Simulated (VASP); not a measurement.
# Si5PdW (P4/mmm) in VASP: notebook, part 2 of 2

VASP 6.6.1. The steps go on from the part before.

### Step 4. Single point, PBE

This run uses another cell than the first one, of 27.40 Å³/atom.

INCAR reads:

```
  PREC = Accurate
  ENCUT = 500
  EDIFF = 1E-6
  ISMEAR = 0
  SIGMA = 0.2
  LREAL = F
  LASPH = T
  NELM = 120
  ALGO = Normal
  ISIF = 2
  LWAVE = F
  LCHARG = F
  GGA = PE
  NBANDS = 31
  GGA_COMPAT = F
```

KPOINTS reads:

```
regular mesh
0
Gamma
  3 3 4
```

POSCAR reads:

```
Si5PdW
1.0
    6.5619517867      0.0000000000      0.0000000000
    0.0000000000      6.5619517867      0.0000000000
    0.0000000000      0.0000000000      4.4542957037
Si Pd W
5 1 1
Direct
    0.5000000000      0.5000000000      0.0000000000
    0.8326957754      0.5000000000      0.0000000000
    0.1673042246      0.5000000000      0.0000000000
    0.5000000000      0.8326957754      0.0000000000
    0.5000000000      0.1673042246      0.0000000000
    0.0000000000      0.0000000000      0.0000000000
    0.5000000000      0.5000000000      0.5000000000
```

Potentials or basis: VASP PAW PBE potentials, release 64 (Si, Pd, W_sv).

On the command line:

```
$ cat potpaw_PBE.64/Si/POTCAR potpaw_PBE.64/Pd/POTCAR potpaw_PBE.64/W_sv/POTCAR > POTCAR
$ mpirun -np 1 vasp_std > vasp.out
```

OUTCAR:

```text
PREC = Accurate
   ENCUT = 500
   EDIFF = 1E-6
   ISMEAR = 0
   LREAL = F
   LASPH = T
   NELM = 120
   ISIF = 2
   GGA = PE

 ion  position               nearest neighbor table
   1  0.500  0.500  0.000-   2 2.18   3 2.18   4 2.18   5 2.18   7 2.23   7 2.23
   2  0.833  0.500  0.000-   1 2.18   3 2.20   4 3.09   5 3.09   7 3.12   7 3.12
   3  0.167  0.500  0.000-   1 2.18   2 2.20   4 3.09   5 3.09   7 3.12   7 3.12
   4  0.500  0.833  0.000-   1 2.18   5 2.20   3 3.09   2 3.09   7 3.12   7 3.12
   5  0.500  0.167  0.000-   1 2.18   4 2.20   3 3.09   2 3.09   7 3.12   7 3.12
   6  0.000  0.000  0.000-
   7  0.500  0.500  0.500-   1 2.23   1 2.23   3 3.12   4 3.12   5 3.12   2 3.12   2 3.12   3 3.12
                             4 3.12   5 3.12

  LATTYP: Found a simple tetragonal cell.
 ALAT       =     6.5619517867
 C/A-ratio  =     0.6788065272

  Lattice vectors:

 A1 = (   6.5619517867,   0.0000000000,   0.0000000000)
 A2 = (   0.0000000000,   6.5619517867,   0.0000000000)
 A3 = (   0.0000000000,   0.0000000000,   4.4542957037)

Analysis of symmetry for initial positions (statically):
=====================================================================
 Subroutine PRICEL returns:
 Original cell was already a primitive cell.

 Routine SETGRP: Setting up the symmetry group for a
 simple tetragonal supercell.

 Subroutine GETGRP returns: Found 16 space group operations
 (whereof 16 operations were pure point group operations)
 out of a pool of 16 trial point group operations.

The static configuration has the point symmetry D_4h.

Analysis of symmetry for dynamics (positions and initial velocities):
=====================================================================
 Subroutine PRICEL returns:
 Original cell was already a primitive cell.

 Routine SETGRP: Setting up the symmetry group for a
 simple tetragonal supercell.

 Subroutine GETGRP returns: Found 16 space group operations
 (whereof 16 operations were pure point group operations)
 out of a pool of 16 trial point group operations.

The dynamic configuration has the point symmetry D_4h.

 Subroutine INISYM returns: Found 16 space group operations
 (whereof 16 operations are pure point group operations),
 and found     1 'primitive' translations

----------------------------------------------------------------------------------------

                                     Primitive cell

  volume of cell :     191.7985

  direct lattice vectors                    reciprocal lattice vectors
     6.561951787  0.000000000  0.000000000     0.152393683  0.000000000  0.000000000
     0.000000000  6.561951787  0.000000000     0.000000000  0.152393683  0.000000000
     0.000000000  0.000000000  4.454295704     0.000000000  0.000000000  0.224502383

  length of vectors
     6.561951787  6.561951787  4.454295704     0.152393683  0.152393683  0.224502383

  position of ions in fractional coordinates (direct lattice)
     0.500000000  0.500000000  0.000000000
     0.832695775  0.500000000  0.000000000
     0.167304225  0.500000000  0.000000000
     0.500000000  0.832695775  0.000000000
     0.500000000  0.167304225  0.000000000
     0.000000000  0.000000000  0.000000000
[... 41 lines left out ...]
  0.333333  0.000000  0.000000      4.000000
  0.333333  0.333333  0.000000      4.000000
  0.000000  0.000000  0.250000      2.000000
  0.333333  0.000000  0.250000      8.000000
  0.333333  0.333333  0.250000      8.000000
  0.000000  0.000000  0.500000      1.000000
  0.333333  0.000000  0.500000      4.000000
  0.333333  0.333333  0.500000      4.000000
   k-points           NKPTS =      9   k-points in BZ     NKDIM =      9   number of bands    NBANDS=     31
   number of dos      NEDOS =    301   number of ions     NIONS =      7
   total plane-waves  NPLWV =  73728
   dimension x,y,z NGX =    48 NGY =   48 NGZ =   32
   dimension x,y,z NGXF=    96 NGYF=   96 NGZF=   64
   ions per type =               5   1   1
   NGX,Y,Z   is equivalent  to a cutoff of  12.16, 12.16, 11.94 a.u.
   NGXF,Y,Z  is equivalent  to a cutoff of  24.32, 24.32, 23.89 a.u.
 SYSTEM =  unknown system
   PREC   = accura    normal or accurate (medium, high low for compatibility)
   ISTART =      0    job   : 0-new  1-cont  2-samecut
   ICHARG =      2    charge: 1-file 2-atom 10-const
   ISPIN  =      1    spin polarized calculation?
   LNONCOLLINEAR =      F non collinear calculations
   LSORBIT =      F    spin-orbit coupling
   LASPH  =      T    aspherical Exc in radial PAW
   ENCUT  =  500.0 eV  36.75 Ry    6.06 a.u.  11.96 11.96  8.12*2*pi/ulx,y,z
   NELM   =    120;   NELMIN=  2; NELMDL= -5     # of ELM steps
   EDIFF  = 0.1E-05   stopping-criterion for ELM
   LREAL  =      F    real-space projection
   EDIFFG = 0.1E-04   stopping-criterion for IOM
   NSW    =      0    number of steps for IOM
   IBRION =     -1    ionic relax: 0-MD 1-quasi-New 2-CG
   NFREE  =      0    steps in history (QN), initial steepest desc. (CG)
   ISIF   =      2    stress and relaxation
   ISYM   =      2    0-nonsym 1-usesym 2-fastsym
   POTIM  = 0.5000    time-step for ionic-motion
   TEBEG  =    0.0;   TEEND  =   0.0 temperature during run
   PSTRESS=    0.0 pullay stress
   NELECT =      44.0000    total number of electrons
   NUPDOWN=      -1.0000    fix difference up-down
   EMIN   =  10.00;   EMAX   =-10.00  energy-range for DOS
   EFERMI =   0.00;   METHOD = LEGACY
   ISMEAR =     0;   SIGMA  =   0.20  broadening in eV -4-tet -1-fermi 0-gaus
   EFERMI_NEDOS =   21; number of points for ismear=-14 and -15
   IALGO  =     38    algorithm
   IMIX   =      4    mixing-type and parameters
     AMIX     =   0.40;   BMIX     =  1.00
     AMIX_MAG =   1.60;   BMIX_MAG =  1.00
  volume/ion in A,a.u.               =      27.40       184.90
  Fermi-wavevector in a.u.,A,eV,Ry     =   1.002176  1.893838 13.665104  1.004357
  Thomas-Fermi vector in A             =   2.134646
   LORBIT       =      0    0 simple, 1 ext, 2 COOP (PROOUT), +10 PAW based schemes
   GGA     = PE    functional components
   LHFCALC =     F    Hartree Fock is set to
   AEXX    =    0.0000 exact exchange contribution
   IVDW    =     0    specifies the selected vdW correction
   LEPSILON=     F    determine dielectric tensor
   LRPA    =     F    only Hartree local field effects (RPA)
 non-spin polarized calculation
 Gauss-broadening in eV      SIGMA  =   0.20
  energy-cutoff  :      500.00
  volume of cell :      191.80
 maximum number of plane-waves:      4908
 NGX is ok and might be reduce to    48

 number of electron      44.0000009 magnetization

 Free energy of the ion-electron system (eV)
  ---------------------------------------------------
  ext. energy  EPLUGINS =         0.00000000
  ---------------------------------------------------
  free energy    TOTEN  =       -33.43370818 eV

  energy without entropy =      -33.33930754  energy(sigma->0) =      -33.38650786

 E-fermi :   3.3105     XC(G=0):  -8.4832

 val. band max:        3.2881700130   @ k =   0.3333   0.3333   0.2500
 cond. band min:       3.4105353482   @ k =   0.3333   0.0000   0.2500
 fundamental gap:      0.1223653352
 Fermi energy:         3.3105079900

 k-point     1 :       0.0000    0.0000    0.0000
  band No.  band energies     occupation
      1     -70.9196      2.00000
      2     -35.3457      2.00000
      3     -35.0877      2.00000
      4     -35.0877      2.00000
      5      -9.1400      2.00000
      6      -5.3872      2.00000
[... 295 lines left out ...]
     30       6.5832      0.00000
     31       6.6465      0.00000

------------------------ aborting loop because EDIFF is reached ----------------------------------------

  FORCE on cell =-STRESS in cart. coord.  units (eV):
  Direction    XX          YY          ZZ          XY          YZ          ZX
  --------------------------------------------------------------------------------------
  -------------------------------------------------------------------------------------
  Total        0.4314146      0.4314146      0.1832084      0.0000000      0.0000000      0.0000000
  in kB        3.6037970      3.6037970      1.5304210      0.0000000      0.0000000      0.0000000
  external PRESSURE =       2.9126716 kB  Pullay stress =       0.0000000 kB

 VOLUME and BASIS-vectors are now :
 -----------------------------------------------------------------------------
  energy-cutoff  :      500.00
  volume of cell :      191.80
      direct lattice vectors                 reciprocal lattice vectors
     6.561951787  0.000000000  0.000000000     0.152393683  0.000000000  0.000000000
     0.000000000  6.561951787  0.000000000     0.000000000  0.152393683  0.000000000
     0.000000000  0.000000000  4.454295704     0.000000000  0.000000000  0.224502383

 POSITION                                       TOTAL-FORCE (eV/Angst)
 -----------------------------------------------------------------------------------
      3.28098      3.28098      0.00000        -0.000000      0.000000      0.000000
      5.46411      3.28098      0.00000         0.025090     -0.000000      0.000000
      1.09784      3.28098      0.00000        -0.025090      0.000000      0.000000
      3.28098      5.46411      0.00000        -0.000000      0.025090      0.000000
      3.28098      1.09784      0.00000         0.000000     -0.025090      0.000000
      0.00000      0.00000      0.00000        -0.000000      0.000000      0.000000
      3.28098      3.28098      2.22715        -0.000000      0.000000      0.000000
 -----------------------------------------------------------------------------------
    total drift:                                0.000000     -0.000000      0.000000

  FREE ENERGIE OF THE ION-ELECTRON SYSTEM (eV)
  ---------------------------------------------------
  free  energy   TOTEN  =       -33.4337081848 eV

  energy  without entropy=      -33.3393075377  energy(sigma->0) =      -33.38650786
```

It took 87 s on 1 thread of Intel Xeon 8481C, shared host; peak memory 0.27 GiB.

Results:

| Item | Value |
| --- | --- |
| Free energy | -33.4337 eV |
| Pressure | 0.3 GPa |
| Largest force | 0.025 eV/Å |
| Band gap on the k mesh | zero (bands 22 and 23 overlap by 0.63 eV) |

Forces in eV/Å, atoms in the order of the input:
```
Si   0.000  0.000  0.000
Si   0.025  0.000  0.000
Si  -0.025  0.000  0.000
Si   0.000  0.025  0.000
Si   0.000 -0.025  0.000
Pd   0.000  0.000  0.000
W    0.000  0.000  0.000
```

Levels at points of the mesh, in eV from the Fermi level:
| k point | band 20 | band 21 | band 22 | band 23 | band 24 | band 25 |
| --- | --- | --- | --- | --- | --- | --- |
| (0.00, 0.00, 0.00) | -0.79 | -0.79 | -0.75 | 0.14 | 0.43 | 1.02 |
| (0.00, 0.00, 0.50) | -0.50 | -0.50 | -0.22 | -0.12 | -0.09 | 0.34 |

Caveat: spin-orbit coupling is left out, which moves the levels of the heavy elements.

### Step 5. Overview

```tsv
cell	k mesh	gap on the mesh (eV)	pressure (GPa)	largest force (eV/Å)
a = 6.533, b = 6.533, c = 4.633 Å, 7 atoms, atomic positions A	3 × 3 × 4	none	0.7	0.02
a = 4.082, b = 4.082, c = 6.578 Å, 7 atoms, atomic positions B	4 × 4 × 3	none	0.3	0.03
a = 6.562, b = 6.562, c = 4.454 Å, 7 atoms, atomic positions C	3 × 3 × 4	none	0.3	0.03
```

Alike in all rows: task single point; level PBE; potentials or basis VASP PAW PBE potentials, release 64 (Si, Pd, W_sv); no spin polarisation; cutoff (eV) 500; smearing gaussian 0.2 eV.

Caveats: some runs use coarse meshes; spin-orbit coupling is left out, which moves the levels of the heavy elements.

Total energies depend on the potentials used, so only differences within one code and one set of settings carry meaning.

The gap in the log of VASP goes by the Fermi energy; the results here count the filled bands.